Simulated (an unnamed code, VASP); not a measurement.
Ba in VASP and in the unnamed code

```xyz
2
Lattice="2.2043 -3.9989 0.0000 2.2043 3.9989 0.0000 0.0000 0.0000 7.4305" Properties=species:S:1:pos:R:3 pbc="T T T"
Ba    2.2043   -1.1964    1.8576
Ba    2.2043    1.1964    5.5729
```

Alike in both runs: task single point; functional PBEsol; k mesh 11 × 11 × 6; occupations fermi-dirac, width 0.03 eV; no spin polarisation.

|  | VASP | unnamed code |
| --- | --- | --- |
| version | VASP 6.6.1 | unnamed code |
| potentials or method | VASP PAW PBE potentials, release 64 (Ba_sv), cutoff 520 eV | all-electron LAPW, scalar-relativistic |

|  | VASP | unnamed code | unnamed code less VASP |
| --- | --- | --- | --- |
| pressure (GPa) | -0.8 | -0.9 | -0.04 |
| traceless stress, the component that is largest in VASP (GPa) | 0.09 | 0.09 | +0.002 |
| rms of the force components (eV/Å) | 0.017 | 0.016 | -0.0003 |

VASP's potentials were made for PBE, not for PBEsol. Atom by atom the forces differ by 0.000 eV/Å (rms over components). The unnamed code ran all-electron here, and VASP with PAW potentials.

Neither program's run includes spin-orbit coupling.
